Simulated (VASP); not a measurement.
# Si8W3 (a cell with a defect) in VASP: notebook

Runs on Si8W3 (a cell with a defect). Level: PBE. Tasks: single point.

Everything below comes from runs of VASP 6.6.1. Logs are shortened: lines on timing, memory, paths and dates and some standing lists are left out, and cuts for length are marked.

### 1 The cell of the first run

The cell holds a defect, 11 atoms: a = 4.567 Å, b = 4.567 Å, c = 7.868 Å, α = 90.00°, β = 90.00°, γ = 90.00°.

### 2 Single point, PBE

The input, INCAR:

```
PREC = Accurate ; ENCUT = 520
EDIFF = 1E-6 ; ISMEAR = 1
SIGMA = 0.1 ; LREAL = F
LASPH = T ; NELM = 60
ALGO = Normal ; ISIF = 2
LWAVE = F ; LCHARG = T
GGA = PE ; LELF = T
LVHAR = T ; NBANDS = 48
```

The input, KPOINTS:

```
regular mesh
0
Gamma
  4 4 3
```

The input, POSCAR:

```
Si8W3
1.0
    3.2292007300      3.2292007300      0.0000000000
   -3.2292007300      3.2292007300      0.0000000000
    0.0000000000      0.0000000000      7.8679106400
Si W
8 3
Direct
    0.0514901407     -0.0460318241      0.3352036037
   -0.0261194664      0.4711980230      0.8287810193
    0.5226923444      0.0251475541      0.8255266610
    0.4492922928      0.5427485457      0.3359227273
    0.0423048957     -0.0504573774      0.6638876875
   -0.0287486000      0.4738736077      0.1711024771
    0.5251008351      0.0229360161      0.1743091734
    0.4536291245      0.5515459239      0.6645450411
    0.0056498501     -0.0223174420      0.0000587195
   -0.1030917641      0.3968910908      0.5000847341
    0.4777423669      0.5057235943      0.0000255468
```

Potentials or basis: VASP PAW PBE potentials, release 64 (Si, W_sv).

Started as:

```console
cat potpaw_PBE.64/Si/POTCAR potpaw_PBE.64/W_sv/POTCAR > POTCAR
mpirun -np 1 vasp_std > vasp.out
```

OUTCAR:

```text
PREC = Accurate
   ENCUT = 520
   EDIFF = 1E-6
   ISMEAR = 1
   LREAL = F
   LASPH = T
   NELM = 60
   ISIF = 2
   GGA = PE

 ion  position               nearest neighbor table
   1  0.051  0.954  0.335-  10 2.50   7 2.53   6 2.57   5 2.59   4 2.61   9 2.65   6 2.73   7 2.74
                            10 2.94
   2  0.974  0.471  0.829-   5 2.56   8 2.57   9 2.63  10 2.63  11 2.64  11 2.67   9 2.68   6 2.69
                             8 2.73   5 2.73   3 2.90
   3  0.523  0.025  0.826-   8 2.53   5 2.56  11 2.60   9 2.61   5 2.71   8 2.74   9 2.74   7 2.74
                            11 2.75   2 2.90
   4  0.449  0.543  0.336-  10 2.51   7 2.56   6 2.56   8 2.59   1 2.61  11 2.65   7 2.72   6 2.73
                            10 2.91
   5  0.042  0.950  0.664-  10 2.51   3 2.56   2 2.56   1 2.59   8 2.61   9 2.65   3 2.71   2 2.73
                            10 2.91
   6  0.971  0.474  0.171-   4 2.56   1 2.57  11 2.63  10 2.63   9 2.64   9 2.67  11 2.68   2 2.69
                             1 2.73   4 2.73   7 2.90
   7  0.525  0.023  0.174-   1 2.53   4 2.56   9 2.60  11 2.61   4 2.72   1 2.74  11 2.74   3 2.74
                             9 2.75   6 2.90
   8  0.454  0.552  0.665-  10 2.50   3 2.53   2 2.57   4 2.59   5 2.61  11 2.65   2 2.73   3 2.74
                            10 2.94
   9  0.006  0.978  0.000-   7 2.60   3 2.61   2 2.63   6 2.64   1 2.65   5 2.65   6 2.67   2 2.68
                             3 2.74   7 2.75  11 3.05  11 3.23  11 3.23  11 3.41
  10  0.897  0.397  0.500-   8 2.50   1 2.50   5 2.51   4 2.51   2 2.63   6 2.63   5 2.91   4 2.91
                             8 2.94   1 2.94
  11  0.478  0.506  0.000-   3 2.60   7 2.61   6 2.63   2 2.64   8 2.65   4 2.65   2 2.67   6 2.68
                             7 2.74   3 2.75   9 3.05   9 3.23   9 3.23   9 3.41

  LATTYP: Found a simple tetragonal cell.
 ALAT       =     4.5667794680
 C/A-ratio  =     1.7228575838

  Lattice vectors:

 A1 = (   3.2292007300,   3.2292007300,   0.0000000000)
 A2 = (  -3.2292007300,   3.2292007300,   0.0000000000)
 A3 = (   0.0000000000,   0.0000000000,   7.8679106400)

Analysis of symmetry for initial positions (statically):
=====================================================================
 Subroutine PRICEL returns:
 Original cell was already a primitive cell.

 Routine SETGRP: Setting up the symmetry group for a
 simple tetragonal supercell.

 Subroutine GETGRP returns: Found  1 space group operations
 (whereof  1 operations were pure point group operations)
 out of a pool of 16 trial point group operations.

The static configuration has the point symmetry C_1 .

Analysis of symmetry for dynamics (positions and initial velocities):
=====================================================================
 Subroutine PRICEL returns:
 Original cell was already a primitive cell.

 Routine SETGRP: Setting up the symmetry group for a
 simple tetragonal supercell.

 Subroutine GETGRP returns: Found  1 space group operations
 (whereof  1 operations were pure point group operations)
 out of a pool of 16 trial point group operations.

The dynamic configuration has the point symmetry C_1 .

 Subroutine INISYM returns: Found  1 space group operations
 (whereof  1 operations are pure point group operations),
 and found     1 'primitive' translations

----------------------------------------------------------------------------------------

                                     Primitive cell

  volume of cell :     164.0890

  direct lattice vectors                    reciprocal lattice vectors
     3.229200730  3.229200730  0.000000000     0.154837076  0.154837076  0.000000000
    -3.229200730  3.229200730  0.000000000    -0.154837076  0.154837076  0.000000000
     0.000000000  0.000000000  7.867910640     0.000000000  0.000000000  0.127098546

  length of vectors
     4.566779468  4.566779468  7.867910640     0.218972693  0.218972693  0.127098546

  position of ions in fractional coordinates (direct lattice)
     0.051490141  0.953968176  0.335203604
     0.973880534  0.471198023  0.828781019
     0.522692344  0.025147554  0.825526661
     0.449292293  0.542748546  0.335922727
     0.042304896  0.949542623  0.663887688
     0.971251400  0.473873608  0.171102477
     0.525100835  0.022936016  0.174309173
[... 26 lines left out ...]

 Generating k-lattice:

  Cartesian coordinates                     Fractional coordinates (reciprocal lattice)
     0.038709269  0.038709269  0.000000000     0.250000000  0.000000000  0.000000000
    -0.038709269  0.038709269  0.000000000     0.000000000  0.250000000  0.000000000
     0.000000000  0.000000000  0.042366182     0.000000000  0.000000000  0.333333333

  Length of vectors
     0.054743173  0.054743173  0.042366182

  Shift w.r.t. Gamma in fractional coordinates (k-lattice)
     0.000000000  0.000000000  0.000000000

 Subroutine IBZKPT returns following result:
 ===========================================

 Found     26 irreducible k-points:

 Following reciprocal coordinates:
            Coordinates               Weight
  0.000000  0.000000  0.000000      1.000000
  0.250000  0.000000  0.000000      2.000000
  0.000000  0.250000  0.000000      2.000000
  0.500000  0.000000  0.000000      1.000000
  0.000000  0.500000  0.000000      1.000000
  0.250000  0.250000  0.000000      2.000000
[... 16 lines left out ...]
 -0.250000  0.500000  0.333333      2.000000
  0.500000 -0.250000  0.333333      2.000000
 [... further k-points ...]
   k-points           NKPTS =     26   k-points in BZ     NKDIM =     26   number of bands    NBANDS=     48
   number of dos      NEDOS =    301   number of ions     NIONS =     11
   total plane-waves  NPLWV =  77760
   dimension x,y,z NGX =    36 NGY =   36 NGZ =   60
   dimension x,y,z NGXF=    72 NGYF=   72 NGZF=  120
   ions per type =               8   3
   NGX,Y,Z   is equivalent  to a cutoff of  13.11, 13.11, 12.68 a.u.
   NGXF,Y,Z  is equivalent  to a cutoff of  26.21, 26.21, 25.36 a.u.
 SYSTEM =  unknown system
   PREC   = accura    normal or accurate (medium, high low for compatibility)
   ISTART =      0    job   : 0-new  1-cont  2-samecut
   ICHARG =      2    charge: 1-file 2-atom 10-const
   ISPIN  =      1    spin polarized calculation?
   LNONCOLLINEAR =      F non collinear calculations
   LSORBIT =      F    spin-orbit coupling
   LASPH  =      T    aspherical Exc in radial PAW
   ENCUT  =  520.0 eV  38.22 Ry    6.18 a.u.   8.49  8.49 14.63*2*pi/ulx,y,z
   NELM   =     60;   NELMIN=  2; NELMDL= -5     # of ELM steps
   EDIFF  = 0.1E-05   stopping-criterion for ELM
   LREAL  =      F    real-space projection
   EDIFFG = 0.1E-04   stopping-criterion for IOM
   NSW    =      0    number of steps for IOM
   IBRION =     -1    ionic relax: 0-MD 1-quasi-New 2-CG
   NFREE  =      0    steps in history (QN), initial steepest desc. (CG)
   ISIF   =      2    stress and relaxation
   ISYM   =      2    0-nonsym 1-usesym 2-fastsym
   POTIM  = 0.5000    time-step for ionic-motion
   TEBEG  =    0.0;   TEEND  =   0.0 temperature during run
   PSTRESS=    0.0 pullay stress
   NELECT =      74.0000    total number of electrons
   NUPDOWN=      -1.0000    fix difference up-down
   EMIN   =  10.00;   EMAX   =-10.00  energy-range for DOS
   EFERMI =   0.00;   METHOD = LEGACY
   ISMEAR =     1;   SIGMA  =   0.10  broadening in eV -4-tet -1-fermi 0-gaus
   EFERMI_NEDOS =   21; number of points for ismear=-14 and -15
   IALGO  =     38    algorithm
   IMIX   =      4    mixing-type and parameters
     AMIX     =   0.40;   BMIX     =  1.00
     AMIX_MAG =   1.60;   BMIX_MAG =  1.00
  volume/ion in A,a.u.               =      14.92       100.67
  Fermi-wavevector in a.u.,A,eV,Ry     =   1.255429  2.372417 21.444177  1.576103
  Thomas-Fermi vector in A             =   2.389186
   LORBIT       =      0    0 simple, 1 ext, 2 COOP (PROOUT), +10 PAW based schemes
   GGA     = PE    functional components
   LHFCALC =     F    Hartree Fock is set to
   AEXX    =    0.0000 exact exchange contribution
   IVDW    =     0    specifies the selected vdW correction
   LEPSILON=     F    determine dielectric tensor
   LRPA    =     F    only Hartree local field effects (RPA)
 non-spin polarized calculation
 Methfessel and Paxton  Order N= 1 SIGMA  =   0.10
  energy-cutoff  :      520.00
  volume of cell :      164.09
 maximum number of plane-waves:      4451
 NGX is ok and might be reduce to    36

 number of electron      74.0000009 magnetization

 Free energy of the ion-electron system (eV)
  ---------------------------------------------------
  ext. energy  EPLUGINS =         0.00000000
  ---------------------------------------------------
  free energy    TOTEN  =       -81.25282754 eV

  energy without entropy =      -81.24988997  energy(sigma->0) =      -81.25184835

 E-fermi :  10.1559     XC(G=0): -11.7798

 val. band max:       10.0413665008   @ k =   0.5000   0.0000   0.0000
 cond. band min:      10.1806489093   @ k =   0.0000   0.0000   0.3333
 fundamental gap:      0.1392824085
 Fermi energy:        10.1558895940

 k-point     1 :       0.0000    0.0000    0.0000
  band No.  band energies     occupation
      1     -63.6390      2.00000
      2     -63.6234      2.00000
      3     -63.4961      2.00000
      4     -28.0214      2.00000
      5     -27.9926      2.00000
      6     -27.9003      2.00000
[... 1213 lines left out ...]
     47      13.7308      0.00000
     48      14.0730      0.00000

 [... further k-points ...]

------------------------ aborting loop because EDIFF is reached ----------------------------------------

  FORCE on cell =-STRESS in cart. coord.  units (eV):
  Direction    XX          YY          ZZ          XY          YZ          ZX
  --------------------------------------------------------------------------------------
  -------------------------------------------------------------------------------------
  Total       -0.8193477     -5.4692466     -1.5849814     -0.0091414     -0.0242366      0.0879676
  in kB       -8.0001720    -53.4021308    -15.4758760     -0.0892569     -0.2366479      0.8589220
  external PRESSURE =     -25.6260596 kB  Pullay stress =       0.0000000 kB

 VOLUME and BASIS-vectors are now :
 -----------------------------------------------------------------------------
  energy-cutoff  :      520.00
  volume of cell :      164.09
      direct lattice vectors                 reciprocal lattice vectors
     3.229200730  3.229200730  0.000000000     0.154837076  0.154837076  0.000000000
    -3.229200730  3.229200730  0.000000000    -0.154837076  0.154837076  0.000000000
     0.000000000  0.000000000  7.867910640     0.000000000  0.000000000  0.127098546

 POSITION                                       TOTAL-FORCE (eV/Angst)
 -----------------------------------------------------------------------------------
     -2.91428      3.24683      2.63735        -0.437670     -0.365698      0.121575
      1.62326      4.66645      6.52077        -0.021331     -0.008409      0.306461
      1.60667      1.76909      6.49517         0.014207     -0.686318      0.194105
     -0.30179      3.20350      2.64301         0.475259     -0.260436      0.143021
     -2.92965      3.20287      5.22341        -0.456376     -0.270238     -0.126704
      1.60613      4.66660      1.34622         0.016849     -0.009776     -0.296878
      1.62159      1.76972      1.37145        -0.009633     -0.690216     -0.189720
     -0.31619      3.24591      5.22858         0.436372     -0.364291     -0.111323
     -3.13889      3.17538      0.00046        -0.228150     -0.532145     -0.020235
      1.61466      4.17794      3.93462        -0.010887      3.724396     -0.017398
     -0.09036      3.17581      0.00020         0.221360     -0.536870     -0.002904
 -----------------------------------------------------------------------------------
    total drift:                               -0.000029      0.000076     -0.000001

  FREE ENERGIE OF THE ION-ELECTRON SYSTEM (eV)
  ---------------------------------------------------
  free  energy   TOTEN  =       -81.2528275416 eV

  energy  without entropy=      -81.2498899683  energy(sigma->0) =      -81.25184835
```

It took 3.3 min on 1 thread of Intel Xeon Platinum 8488C (Sapphire Rapids), shared host; peak memory 0.35 GiB.

Results:

- Free energy: -81.2528 eV
- Pressure: -2.6 GPa
- Largest force: 3.724 eV/Å
- Band gap on the k mesh: zero (bands 37 and 38 overlap by 0.38 eV)

Forces on the atoms (eV/Å):
```
Si  -0.438 -0.366  0.122
Si  -0.021 -0.008  0.306
Si   0.014 -0.686  0.194
Si   0.475 -0.260  0.143
Si  -0.456 -0.270 -0.127
Si   0.017 -0.010 -0.297
Si  -0.010 -0.690 -0.190
Si   0.436 -0.364 -0.111
W   -0.228 -0.532 -0.020
W   -0.011  3.724 -0.017
W    0.221 -0.537 -0.003
```

Stress tensor (GPa, compression positive):
```
-0.80 -0.01  0.09
-0.01 -5.34 -0.02
 0.09 -0.02 -1.55
```

Caveat: spin-orbit coupling is left out, which moves the levels of the heavy elements.

### 3 Single point, PBE

The input, INCAR:

```
  ALGO = Normal
  EDIFF = 1E-6
  ENCUT = 520
  GGA = PE
  ISIF = 2
  ISMEAR = 1
  LASPH = T
  LCHARG = F
  LREAL = F
  LWAVE = F
  NBANDS = 48
  NELM = 100
  PREC = Accurate
  SIGMA = 0.1
```

The input, KPOINTS:

```
k-points
0
Gamma
  4 4 3
```

The input, POSCAR:

```
Si8W3
1.0
    3.2292007300      3.2292007300      0.0000000000
   -3.2292007300      3.2292007300      0.0000000000
    0.0000000000      0.0000000000      7.8679106400
Si W
8 3
Direct
    0.0494136207     -0.0429151086      0.3359145929
   -0.0237671815      0.4747986044      0.8251707851
    0.5247544646      0.0286069240      0.8285055968
    0.4477680767      0.5455588386      0.3347726125
    0.0444774147     -0.0513685936      0.6644826358
   -0.0258227986      0.4770911222      0.1738683956
    0.5276601371      0.0259053267      0.1707562606
    0.4562669289      0.5503957941      0.6632220724
    0.0210151074     -0.0058138225     -0.0002046287
   -0.3988847730      0.1017019465      0.4997559301
    0.4933606280      0.5219553199     -0.0003970559
```

Potentials or basis: VASP PAW PBE potentials, release 64 (Si, W_sv).

Started as:

```console
cat potpaw_PBE.64/Si/POTCAR potpaw_PBE.64/W_sv/POTCAR > POTCAR
mpirun -np 1 vasp_std > vasp.out
```

OUTCAR:

```text
EDIFF = 1E-6
   ENCUT = 520
   GGA = PE
   ISIF = 2
   ISMEAR = 1
   LASPH = T
   LREAL = F
   NELM = 100
   PREC = Accurate

 ion  position               nearest neighbor table
   1  0.049  0.957  0.336-  10 2.51   6 2.56   7 2.56   5 2.59   4 2.62   9 2.65   6 2.72   7 2.73
                            10 2.91
   2  0.976  0.475  0.825-   5 2.53   8 2.56   9 2.60  11 2.61   8 2.72   5 2.73  11 2.74   6 2.74
                             9 2.75   3 2.90
   3  0.525  0.029  0.829-   8 2.56   5 2.57  11 2.63  10 2.63   9 2.64   9 2.67  11 2.68   7 2.69
                             5 2.73   8 2.73   2 2.90
   4  0.448  0.546  0.335-  10 2.51   6 2.53   7 2.57   8 2.58   1 2.62  11 2.65   7 2.73   6 2.73
                            10 2.94
   5  0.044  0.949  0.664-  10 2.50   2 2.53   3 2.57   1 2.59   8 2.62   9 2.65   3 2.73   2 2.73
                            10 2.94
   6  0.974  0.477  0.174-   4 2.53   1 2.56  11 2.60   9 2.60   1 2.72   4 2.73   9 2.74   2 2.74
                            11 2.75   7 2.90
   7  0.528  0.026  0.171-   1 2.56   4 2.57   9 2.63  10 2.63  11 2.64  11 2.67   9 2.68   3 2.69
                             4 2.73   1 2.73   6 2.90
   8  0.456  0.550  0.663-  10 2.51   2 2.56   3 2.56   4 2.58   5 2.62  11 2.66   2 2.72   3 2.73
[... 1443 lines left out ...]

------------------------ aborting loop because EDIFF is reached ----------------------------------------

  FORCE on cell =-STRESS in cart. coord.  units (eV):
  Direction    XX          YY          ZZ          XY          YZ          ZX
  --------------------------------------------------------------------------------------
  -------------------------------------------------------------------------------------
  Total       -0.8992964     -5.4702013     -1.6104996      0.0059328     -0.0002381     -0.1006189
  in kB       -8.7807973    -53.4114532    -15.7250378      0.0579279     -0.0023252     -0.9824505
  external PRESSURE =     -25.9724294 kB  Pullay stress =       0.0000000 kB

 VOLUME and BASIS-vectors are now :
 -----------------------------------------------------------------------------
  energy-cutoff  :      520.00
  volume of cell :      164.09
      direct lattice vectors                 reciprocal lattice vectors
     3.229200730  3.229200730  0.000000000     0.154837076  0.154837076  0.000000000
    -3.229200730  3.229200730  0.000000000    -0.154837076  0.154837076  0.000000000
     0.000000000  0.000000000  7.867910640     0.000000000  0.000000000  0.127098546

 POSITION                                       TOTAL-FORCE (eV/Angst)
 -----------------------------------------------------------------------------------
     -2.93105      3.25019      2.64295        -0.472411      0.261560      0.129507
      1.61923      4.68567      6.49237        -0.011021      0.688611      0.196497
      1.60216      1.78692      6.51861         0.023115      0.008457      0.303323
     -0.31579      3.20765      2.63396         0.444827      0.360254      0.131688
     -2.91969      3.20695      5.22809        -0.429739      0.366206     -0.121160
      1.60519      4.68644      1.36798         0.006097      0.691136     -0.191602
      1.62027      1.78757      1.34349        -0.018062      0.006162     -0.294491
     -0.30396      3.25072      5.21817         0.471360      0.263499     -0.121128
     -3.14256      3.27829      7.86630        -0.223528      0.534851     -0.005111
      1.61271      2.26954      3.93203        -0.015548     -3.714931     -0.015851
     -0.09234      3.27866      7.86479         0.224909      0.534196     -0.011673
 -----------------------------------------------------------------------------------
    total drift:                               -0.000083      0.000219     -0.000016

  FREE ENERGIE OF THE ION-ELECTRON SYSTEM (eV)
  ---------------------------------------------------
  free  energy   TOTEN  =       -81.2819284466 eV

  energy  without entropy=      -81.2789233077  energy(sigma->0) =      -81.28092673
```

stdout:

```text
POSCAR found type information on POSCAR SiW
 POSCAR found :  2 types and      11 ions
 scaLAPACK will be used
 LDA part: xc-table for (Slater+PW92), standard interpolation
 POSCAR, INCAR and KPOINTS ok, starting setup
 FFT: planning ... GRIDC
 FFT: planning ... GRID_SOFT
 FFT: planning ... GRID
 WAVECAR not read
 entering main loop
```

Wall time 3.1 min (1 thread of Intel Xeon Platinum 8488C (Sapphire Rapids), shared host); peak memory 0.35 GiB.

Results:

```yaml
Free_energy: -81.2819 eV
Pressure: -2.6 GPa
Largest_force: 3.715 eV/Å
Band_gap_on_the_k_mesh: zero (bands 37 and 38 overlap by 0.38 eV)
```

Forces in eV/Å, atoms in the order of the input:
```
Si  -0.472  0.262  0.130
Si  -0.011  0.689  0.196
Si   0.023  0.008  0.303
Si   0.445  0.360  0.132
Si  -0.430  0.366 -0.121
Si   0.006  0.691 -0.192
Si  -0.018  0.006 -0.294
Si   0.471  0.263 -0.121
W   -0.224  0.535 -0.005
W   -0.016 -3.715 -0.016
W    0.225  0.534 -0.012
```

Caveat: spin-orbit coupling is left out, which moves the levels of the heavy elements.

The gap in the log of VASP goes by the Fermi energy; the results here count the filled bands.